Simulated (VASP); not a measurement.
# Al3GaN4 (Cmc2_1) in VASP: notebook, part 2 of 2

VASP 6.6.1.

## Step 3: Relaxation of cell and atoms, PBEsol

The input, INCAR:

```
PREC = Accurate
ENCUT = 600
EDIFF = 1E-7
ISMEAR = 0
SIGMA = 0.02
LREAL = Auto
LASPH = T
NELM = 100
ALGO = Normal
ISIF = 3
LWAVE = F
LCHARG = F
GGA = PS
IBRION = 2
NSW = 100
EDIFFG = -0.005
```

The input, KPOINTS:

```
Automatic mesh
0
Gamma
  6 4 4
```

The input, POSCAR:

```
Al3GaN4
1.0
    0.0000000000      0.0000000000     -5.0387920156
    3.1311047859      5.4232325730      0.0000000000
    3.1288814628     -5.4219489368      0.0000000000
Ga Al N
2 6 8
Direct
   -0.0005939170      0.1656717379      0.3313434759
    0.4994060830      0.3343282621      0.6686565241
    0.0003644813      0.1651688436      0.8337475661
    0.0007620835      0.6669046392      0.3338092785
    0.0003644813      0.6685787224      0.8337475661
    0.5003644813      0.3348311564      0.1662524339
    0.5007620835      0.8330953608      0.6661907215
    0.5003644813      0.8314212776      0.1662524339
    0.6116783801      0.1633606971      0.3267213943
    0.6230508722      0.1627027761      0.8368020848
    0.6213227464      0.6668842144      0.3337684288
    0.6230508722      0.6740993087      0.8368020848
    0.1116783801      0.3366393029      0.6732786057
    0.1230508722      0.3372972239      0.1631979152
    0.1213227464      0.8331157856      0.6662315712
    0.1230508722      0.8259006913      0.1631979152
```

Potentials or basis: VASP PAW PBE potentials, release 64 (Ga_d, Al, N).

Started as:

```sh
$ cat potpaw_PBE.64/Ga_d/POTCAR potpaw_PBE.64/Al/POTCAR potpaw_PBE.64/N/POTCAR > POTCAR
$ mpirun -np 1 vasp_std > vasp.out
```

OUTCAR:

```text
PREC = Accurate
   ENCUT = 600
   EDIFF = 1E-7
   ISMEAR = 0
   LREAL = Auto
   LASPH = T
   NELM = 100
   ISIF = 3
   GGA = PS
   IBRION = 2
   NSW = 100
   EDIFFG = -0.005

 ion  position               nearest neighbor table
   1  0.999  0.166  0.331-  13 1.94  16 1.94  14 1.94   9 1.95   8 3.10   6 3.10   8 3.11   6 3.11
                             3 3.11   5 3.11   4 3.13   4 3.13
   2  0.499  0.334  0.669-   9 1.94  12 1.94  10 1.94  13 1.95   5 3.10   3 3.10   5 3.11   3 3.11
                             6 3.11   8 3.11   7 3.13   7 3.13
   3  0.000  0.165  0.834-  13 1.89  14 1.89  15 1.90  10 1.90   7 3.10   6 3.10   6 3.10   7 3.10
                             2 3.10   2 3.11   5 3.11   1 3.11   4 3.12   4 3.14   5 3.15
   4  0.001  0.667  0.334-  14 1.89  16 1.89  15 1.90  11 1.91   6 3.10   8 3.10   7 3.10   7 3.10
                             6 3.10   8 3.10   5 3.12   3 3.12   1 3.13   1 3.13   5 3.14   3 3.14
   5  0.000  0.669  0.834-  13 1.89  16 1.89  15 1.90  12 1.90   7 3.10   8 3.10   8 3.10   7 3.10
                             2 3.10   2 3.11   3 3.11   1 3.11   4 3.12   4 3.14   3 3.15
   6  0.500  0.335  0.166-   9 1.89  10 1.89  11 1.90  14 1.90   4 3.10   3 3.10   3 3.10   4 3.10
                             1 3.10   1 3.11   8 3.11   2 3.11   7 3.12   7 3.14   8 3.15
   7  0.501  0.833  0.666-  10 1.89  12 1.89  11 1.90  15 1.91   3 3.10   5 3.10   4 3.10   4 3.10
                             3 3.10   5 3.10   8 3.12   6 3.12   2 3.13   2 3.13   8 3.14   6 3.14
   8  0.500  0.831  0.166-   9 1.89  12 1.89  11 1.90  16 1.90   4 3.10   5 3.10   5 3.10   4 3.10
                             1 3.10   1 3.11   6 3.11   2 3.11   7 3.12   7 3.14   6 3.15
   9  0.612  0.163  0.327-   8 1.89   6 1.89   2 1.94   1 1.95
  10  0.623  0.163  0.837-   6 1.89   7 1.89   3 1.90   2 1.94
  11  0.621  0.667  0.334-   6 1.90   8 1.90   7 1.90   4 1.91
  12  0.623  0.674  0.837-   8 1.89   7 1.89   5 1.90   2 1.94
  13  0.112  0.337  0.673-   5 1.89   3 1.89   1 1.94   2 1.95
  14  0.123  0.337  0.163-   3 1.89   4 1.89   6 1.90   1 1.94
  15  0.121  0.833  0.666-   3 1.90   5 1.90   4 1.90   7 1.91
  16  0.123  0.826  0.163-   5 1.89   4 1.89   8 1.90   1 1.94

  LATTYP: Found a base centered orthorhombic cell.
 ALAT       =     6.2622095718
 B/A-ratio  =     1.7312308822
 C/A-ratio  =     0.8046348430

  Lattice vectors:

 A1 = (  -3.1288814628,   5.4219489368,   0.0000000000)
 A2 = (   6.2599862487,   0.0012836362,   0.0000000000)
 A3 = (   0.0000000000,   0.0000000000,  -5.0387920156)

Analysis of symmetry for initial positions (statically):
=====================================================================
 Subroutine PRICEL returns:
 Original cell was already a primitive cell.

 Routine SETGRP: Setting up the symmetry group for a
 base centered orthorhombic supercell.

 Subroutine GETGRP returns: Found  4 space group operations
 (whereof  2 operations were pure point group operations)
 out of a pool of  8 trial point group operations.

The static configuration has the point symmetry C_1h.
 The point group associated with its full space group is C_2v.

Analysis of symmetry for dynamics (positions and initial velocities):
=====================================================================
 Subroutine PRICEL returns:
 Original cell was already a primitive cell.

 Routine SETGRP: Setting up the symmetry group for a
 base centered orthorhombic supercell.

 Subroutine GETGRP returns: Found  4 space group operations
 (whereof  2 operations were pure point group operations)
 out of a pool of  8 trial point group operations.

The dynamic configuration has the point symmetry C_1h.
 The point group associated with its full space group is C_2v.

 Subroutine INISYM returns: Found  4 space group operations
[... 108 lines left out ...]
   number of dos      NEDOS =    301   number of ions     NIONS =     16
   total plane-waves  NPLWV = 100000
   dimension x,y,z NGX =    40 NGY =   50 NGZ =   50
   dimension x,y,z NGXF=    80 NGYF=  100 NGZF=  100
   ions per type =               2   6   8
   NGX,Y,Z   is equivalent  to a cutoff of  13.20, 13.27, 13.28 a.u.
   NGXF,Y,Z  is equivalent  to a cutoff of  26.39, 26.55, 26.56 a.u.
 SYSTEM =  unknown system
   PREC   = accura    normal or accurate (medium, high low for compatibility)
   ISTART =      0    job   : 0-new  1-cont  2-samecut
   ICHARG =      2    charge: 1-file 2-atom 10-const
   ISPIN  =      1    spin polarized calculation?
   LNONCOLLINEAR =      F non collinear calculations
   LSORBIT =      F    spin-orbit coupling
   LASPH  =      T    aspherical Exc in radial PAW
   ENCUT  =  600.0 eV  44.10 Ry    6.64 a.u.  10.06 12.51 12.50*2*pi/ulx,y,z
   NELM   =    100;   NELMIN=  2; NELMDL= -5     # of ELM steps
   EDIFF  = 0.1E-06   stopping-criterion for ELM
   LREAL  =      T    real-space projection
   EDIFFG = -.5E-02   stopping-criterion for IOM
   NSW    =    100    number of steps for IOM
   IBRION =      2    ionic relax: 0-MD 1-quasi-New 2-CG
   NFREE  =      1    steps in history (QN), initial steepest desc. (CG)
   ISIF   =      3    stress and relaxation
   ISYM   =      2    0-nonsym 1-usesym 2-fastsym
   POTIM  = 0.5000    time-step for ionic-motion
   TEBEG  =    0.0;   TEEND  =   0.0 temperature during run
   PSTRESS=    0.0 pullay stress
   NELECT =      84.0000    total number of electrons
   NUPDOWN=      -1.0000    fix difference up-down
   EMIN   =  10.00;   EMAX   =-10.00  energy-range for DOS
   EFERMI =   0.00;   METHOD = LEGACY
   ISMEAR =     0;   SIGMA  =   0.02  broadening in eV -4-tet -1-fermi 0-gaus
   EFERMI_NEDOS =   21; number of points for ismear=-14 and -15
   IALGO  =     38    algorithm
   IMIX   =      4    mixing-type and parameters
     AMIX     =   0.40;   BMIX     =  1.00
     AMIX_MAG =   1.60;   BMIX_MAG =  1.00
  volume/ion in A,a.u.               =      10.69        72.14
  Fermi-wavevector in a.u.,A,eV,Ry     =   1.291613  2.440795 22.698109  1.668264
  Thomas-Fermi vector in A             =   2.423372
   LORBIT       =      0    0 simple, 1 ext, 2 COOP (PROOUT), +10 PAW based schemes
   GGA     = PS    functional components
   LHFCALC =     F    Hartree Fock is set to
   AEXX    =    0.0000 exact exchange contribution
   IVDW    =     0    specifies the selected vdW correction
   LEPSILON=     F    determine dielectric tensor
   LRPA    =     F    only Hartree local field effects (RPA)
 conjugate gradient relaxation of ions
 non-spin polarized calculation
 Gauss-broadening in eV      SIGMA  =   0.02
  energy-cutoff  :      600.00
  volume of cell :      171.04
 maximum number of plane-waves:      5776
   NGX = 21   NGY = 25   NGZ = 25

--------------------------------------- Ionic step        1  -------------------------------------------

 number of electron      84.0000006 magnetization

 Free energy of the ion-electron system (eV)
  ---------------------------------------------------
  ext. energy  EPLUGINS =         0.00000000
  ---------------------------------------------------
  free energy    TOTEN  =      -120.16170607 eV

  energy without entropy =     -120.16170607  energy(sigma->0) =     -120.16170607

------------------------ aborting loop because EDIFF is reached ----------------------------------------

  FORCE on cell =-STRESS in cart. coord.  units (eV):
  Direction    XX          YY          ZZ          XY          YZ          ZX
  --------------------------------------------------------------------------------------
  -------------------------------------------------------------------------------------
  Total       -0.3280594     -0.3199937     -0.1104320      0.0069851      0.0000000     -0.0000000
  in kB       -3.0729567     -2.9974046     -1.0344246      0.0654300      0.0000000     -0.0000000
  external PRESSURE =      -2.3682619 kB  Pullay stress =       0.0000000 kB
[... 387 lines left out ...]
--------------------------------------- Ionic step        9  -------------------------------------------

 number of electron      84.0000005 magnetization

 Free energy of the ion-electron system (eV)
  ---------------------------------------------------
  ext. energy  EPLUGINS =         0.00000000
  ---------------------------------------------------
  free energy    TOTEN  =      -120.16216434 eV

  energy without entropy =     -120.16216434  energy(sigma->0) =     -120.16216434

 E-fermi :   5.8807     XC(G=0): -11.3263

 val. band max:        5.7798882153   @ k =   0.0000   0.0000   0.0000
 cond. band min:       9.2987794242   @ k =   0.0000   0.0000   0.0000
 fundamental gap:      3.5188912088
 Fermi energy:         5.8807147282

 k-point     1 :       0.0000    0.0000    0.0000
  band No.  band energies     occupation
      1      -9.5543      2.00000
      2      -8.3826      2.00000
      3      -8.1874      2.00000
      4      -8.1301      2.00000
      5      -7.9132      2.00000
      6      -7.7425      2.00000
[... 1285 lines left out ...]
     50      12.5790      0.00000
     51      13.7008      0.00000

 [... further k-points ...]
[... 5 lines left out ...]
  --------------------------------------------------------------------------------------
  -------------------------------------------------------------------------------------
  Total        0.0048862      0.0084322     -0.0248190      0.0030709      0.0000000     -0.0000000
  in kB        0.0458181      0.0790684     -0.2327279      0.0287956      0.0000000     -0.0000000
  external PRESSURE =      -0.0359471 kB  Pullay stress =       0.0000000 kB
[... 31 lines left out ...]
  FREE ENERGIE OF THE ION-ELECTRON SYSTEM (eV)
  ---------------------------------------------------
  free  energy   TOTEN  =      -120.1621643416 eV

  energy  without entropy=     -120.1621643416  energy(sigma->0) =     -120.16216434

 reached required accuracy - stopping structural energy minimisation
```

It took 34 min on 1 thread of Intel Xeon Platinum 8259CL at 2.50GHz (Skylake/Cascade Lake), shared host; peak memory 0.44 GiB.

Results:

| Quantity | Value |
| --- | --- |
| Free energy | -120.1622 eV |
| Relaxed volume | 10.68 Å³/atom |
| Relaxed cell | a = 5.042 Å, b = 6.257 Å, c = 6.255 Å, α = 120.01°, β = 90.00°, γ = 90.00° |
| Space group after relaxing (to 0.05 Å) | Cmc2_1 (No. 36) |
| Energy gained by relaxing | 0.0 meV/atom |
| Ionic steps | 9 |
| Pressure after relaxing | 0.0 GPa |
| Band gap on the k mesh | 3.52 eV, direct |

Forces in eV/Å, atoms in the order of the input:
```
Ga   0.001 -0.001  0.000
Ga  -0.001  0.001  0.000
Al   0.000  0.000  0.002
Al   0.000  0.000  0.001
Al   0.000  0.000  0.002
Al   0.000  0.000  0.002
Al   0.000  0.000  0.001
Al   0.000  0.000  0.002
N    0.000  0.000  0.000
N   -0.001  0.000 -0.002
N    0.001  0.000 -0.001
N    0.000  0.001 -0.002
N    0.000  0.000  0.000
N    0.001  0.000 -0.002
N   -0.001  0.000 -0.001
N    0.000 -0.001 -0.002
```

The path:
```tsv
step	energy change (eV)	largest force (eV/Å)	pressure (GPa)	volume (Å³)
1	0.0000	0.0265	-0.24	171.04
2	-0.0003	0.0092	0.23	170.65
3	-0.0003	0.0138	0.06	170.78
4	-0.0003	0.0134	0.10	170.77
5	-0.0003	0.0137	0.09	170.77
6	-0.0004	0.0055	0.02	170.83
7	-0.0005	0.0062	0.01	170.85
8	-0.0005	0.0065	0.00	170.85
9	-0.0005	0.0023	0.00	170.86
```

Final structure:
```
Ga Al N
1.0
     0.00000    0.00000   -5.04151
     3.12862    5.41893    0.00000
     3.12635   -5.41762    0.00000
Ga Al N
2 6 8
Direct
  0.99910 0.16573 0.33147
  0.49910 0.33427 0.66853
  0.00019 0.16526 0.83376
  0.00046 0.66688 0.33375
  0.00019 0.66850 0.83376
  0.50019 0.33474 0.16624
  0.50046 0.83312 0.66625
  0.50019 0.83150 0.16624
  0.61205 0.16341 0.32682
  0.62331 0.16276 0.83672
  0.62140 0.66689 0.33378
  0.62331 0.67395 0.83672
  0.11205 0.33659 0.67318
  0.12331 0.33724 0.16328
  0.12140 0.83311 0.66622
  0.12331 0.82605 0.16328
```

Levels at points of the mesh, in eV from the valence-band top:
| k point | band 38 | band 39 | band 40 | band 41 | band 42 | band 43 | band 44 | band 45 | band 46 | band 47 |
| --- | --- | --- | --- | --- | --- | --- | --- | --- | --- | --- |
| (0.00, 0.00, 0.00) | -0.70 | -0.65 | -0.08 | -0.05 | 0.00 | 3.52 | 5.08 | 5.47 | 5.63 | 5.73 |
| (0.50, 0.00, 0.00) | -1.29 | -0.47 | -0.47 | -0.46 | -0.46 | 4.77 | 4.77 | 5.13 | 5.13 | 5.13 |
| (0.00, 0.50, 0.00) | -1.50 | -0.55 | -0.51 | -0.41 | -0.24 | 5.42 | 5.58 | 5.71 | 5.82 | 6.80 |
| (0.50, 0.50, 0.00) | -1.14 | -1.02 | -1.02 | -0.91 | -0.91 | 5.92 | 5.92 | 6.28 | 6.28 | 6.44 |
| (0.00, 0.00, 0.50) | -1.51 | -0.52 | -0.45 | -0.44 | -0.30 | 5.31 | 5.63 | 5.67 | 5.90 | 6.72 |
| (0.50, 0.00, 0.50) | -1.10 | -1.00 | -1.00 | -0.93 | -0.93 | 5.89 | 5.89 | 6.29 | 6.29 | 6.46 |

Caveat: the PAW data sets were made with another functional, which shifts forces and pressure a little.

## Step 4: Single point, PBEsol

The input, INCAR:

```
SYSTEM = Al3GaN4
PREC = Accurate
ENCUT = 520
EDIFF = 1E-6
ISMEAR = 0
SIGMA = 0.02
LREAL = Auto
LASPH = .True.
NELM = 100
ALGO = Normal
ISIF = 2
LWAVE = .False.
LCHARG = .False.
GGA = PS
NBANDS = 56
```

The input, KPOINTS:

```
regular mesh
0
Gamma
  6 4 4
  0 0 0
```

The input, POSCAR:

```
Al3GaN4
1.0
    0.0000000000      0.0000000000     -5.0426232694
    3.1298732138      5.4210994276      0.0000000000
    3.1276510703     -5.4198164724      0.0000000000
Ga Al N
2 6 8
Direct
   -0.0008705098      0.1657364743      0.3314729486
    0.4991294902      0.3342635257      0.6685270514
    0.0001661853      0.1652402569      0.8337710783
    0.0004670762      0.6668752688      0.3337505377
    0.0001661853      0.6685308214      0.8337710783
    0.5001661853      0.3347597431      0.1662289217
    0.5004670762      0.8331247312      0.6662494623
    0.5001661853      0.8314691786      0.1662289217
    0.6119671910      0.1633563679      0.3267127358
    0.6233437898      0.1627148394      0.8367416774
    0.6214162924      0.6668974807      0.3337949614
    0.6233437898      0.6740268380      0.8367416774
    0.1119671910      0.3366436321      0.6732872642
    0.1233437898      0.3372851606      0.1632583226
    0.1214162924      0.8331025193      0.6662050386
    0.1233437898      0.8259731620      0.1632583226
```

Potentials or basis: VASP PAW PBE potentials, release 64 (Ga_d, Al, N).

Started as:

```sh
$ cat potpaw_PBE.64/Ga_d/POTCAR potpaw_PBE.64/Al/POTCAR potpaw_PBE.64/N/POTCAR > POTCAR
$ mpirun -np 1 vasp_std > vasp.out
```

OUTCAR:

```text
SYSTEM = Al3GaN4
   PREC = Accurate
   ENCUT = 520
   EDIFF = 1E-6
   ISMEAR = 0
   LREAL = Auto
   LASPH = .True.
   NELM = 100
   ISIF = 2
   GGA = PS

 ion  position               nearest neighbor table
   1  0.999  0.166  0.331-  13 1.94  14 1.95  16 1.95   9 1.95   6 3.10   8 3.10   6 3.11   8 3.11
                             3 3.11   5 3.11   4 3.13   4 3.13
   2  0.499  0.334  0.669-   9 1.94  10 1.95  12 1.95  13 1.95   3 3.10   5 3.10   3 3.11   5 3.11
                             6 3.11   8 3.11   7 3.13   7 3.13
   3  0.000  0.165  0.834-  13 1.89  14 1.89  10 1.90  15 1.90   7 3.10   6 3.10   6 3.10   7 3.10
                             2 3.10   2 3.11   5 3.11   1 3.11   4 3.12   4 3.13   5 3.15
[... 1622 lines left out ...]
  external PRESSURE =      -0.5314039 kB  Pullay stress =       0.0000000 kB

 VOLUME and BASIS-vectors are now :
 -----------------------------------------------------------------------------
  energy-cutoff  :      520.00
  volume of cell :      171.04
      direct lattice vectors                 reciprocal lattice vectors
     0.000000000  0.000000000 -5.042623269     0.000000000  0.000000000 -0.198309480
     3.129873214  5.421099428  0.000000000     0.159788704  0.092210376  0.000000000
     3.127651070 -5.419816472  0.000000000     0.159826529 -0.092275889  0.000000000

 POSITION                                       TOTAL-FORCE (eV/Angst)
 -----------------------------------------------------------------------------------
      1.55547     -0.89805     -5.03823         0.002236     -0.001291      0.003115
      3.13712     -1.81122     -2.51692        -0.002236      0.001291      0.003115
      3.12493     -3.62310     -0.00084         0.000409     -0.001255      0.000069
      3.13109      1.80633     -0.00236         0.002915     -0.001683      0.000842
      4.70016     -0.89471     -0.00084         0.001292      0.000273      0.000069
      1.56766      0.91384     -2.52215        -0.000409      0.001255      0.000069
[... 8 lines left out ...]
      4.69116      0.90562     -0.61226         0.000233     -0.000134      0.000030
      3.09581      3.59285     -0.62198         0.006743      0.004475      0.001728
 -----------------------------------------------------------------------------------
    total drift:                               -0.000003      0.000005      0.019205

  FREE ENERGIE OF THE ION-ELECTRON SYSTEM (eV)
  ---------------------------------------------------
  free  energy   TOTEN  =      -120.1490993941 eV

  energy  without entropy=     -120.1490993941  energy(sigma->0) =     -120.14909939
```

OSZICAR:

```text
N       E                     dE             d eps       ncg     rms          rms(c)
DAV:   1     0.851365252629E+03    0.85137E+03   -0.35892E+04  3528   0.189E+03
DAV:   2     0.293700500980E+02   -0.82200E+03   -0.75828E+03  3632   0.566E+02
DAV:   3    -0.125902879602E+03   -0.15527E+03   -0.15192E+03  3504   0.181E+02
DAV:   4    -0.137157721135E+03   -0.11255E+02   -0.11166E+02  4376   0.543E+01
DAV:   5    -0.137427655835E+03   -0.26993E+00   -0.26887E+00  3936   0.837E+00    0.228E+01
DAV:   6    -0.120123543500E+03    0.17304E+02   -0.60528E+01  5224   0.564E+01    0.770E+00
DAV:   7    -0.120305106258E+03   -0.18156E+00   -0.56756E+00  3640   0.112E+01    0.556E+00
DAV:   8    -0.120188108420E+03    0.11700E+00   -0.76935E-01  4640   0.758E+00    0.111E+00
DAV:   9    -0.120148193059E+03    0.39915E-01   -0.18432E-01  4912   0.518E+00    0.535E-01
DAV:  10    -0.120148726568E+03   -0.53351E-03   -0.19584E-02  3712   0.676E-01    0.252E-01
DAV:  11    -0.120149094039E+03   -0.36747E-03   -0.19636E-03  5008   0.260E-01    0.598E-02
DAV:  12    -0.120149088512E+03    0.55274E-05   -0.28127E-04  4152   0.108E-01    0.301E-02
DAV:  13    -0.120149100126E+03   -0.11615E-04   -0.45789E-05  3672   0.453E-02    0.114E-02
DAV:  14    -0.120149099394E+03    0.73239E-06   -0.64061E-06  3792   0.156E-02
   1 F= -.12014910E+03 E0= -.12014910E+03  d E =-.232344E-27
```

It took 7.2 min on 1 thread of Intel Xeon Platinum 8259CL at 2.50GHz (Skylake/Cascade Lake), shared host; peak memory 0.38 GiB.

Results:

```yaml
Free_energy: -120.1491 eV
Pressure: -0.1 GPa
Largest_force: 0.013 eV/Å
Band_gap_on_the_k_mesh: 3.51 eV, direct
```

Forces in eV/Å, atoms in the order of the input:
```
Ga   0.002 -0.001  0.003
Ga  -0.002  0.001  0.003
Al   0.000 -0.001  0.000
Al   0.003 -0.002  0.001
Al   0.001  0.000  0.000
Al   0.000  0.001  0.000
Al  -0.003  0.002  0.001
Al  -0.001  0.000  0.000
N    0.009 -0.005 -0.008
N    0.001  0.008  0.002
N    0.000  0.000  0.000
N   -0.007 -0.004  0.002
N   -0.009  0.005 -0.008
N   -0.001 -0.008  0.002
N    0.000  0.000  0.000
N    0.007  0.004  0.002
```

Levels at points of the mesh, in eV from the valence-band top:
```
           k point  band 38  band 39  band 40  band 41  band 42  band 43  band 44  band 45  band 46  band 47
(0.00, 0.00, 0.00)    -0.70    -0.65    -0.08    -0.05     0.00     3.51     5.08     5.46     5.63     5.73
(0.50, 0.00, 0.00)    -1.29    -0.47    -0.47    -0.46    -0.46     4.76     4.76     5.12     5.12     5.13
(0.00, 0.50, 0.00)    -1.50    -0.55    -0.51    -0.41    -0.24     5.41     5.58     5.71     5.82     6.79
(0.50, 0.50, 0.00)    -1.14    -1.02    -1.02    -0.91    -0.91     5.91     5.91     6.27     6.27     6.44
(0.00, 0.00, 0.50)    -1.51    -0.52    -0.45    -0.44    -0.30     5.31     5.63     5.66     5.90     6.71
(0.50, 0.00, 0.50)    -1.10    -1.00    -1.00    -0.93    -0.93     5.89     5.89     6.28     6.28     6.46
```

Caveat: the PAW data sets were made with another functional, which shifts forces and pressure a little. PBEsol gaps usually lie below the measured ones, often by a third to a half.
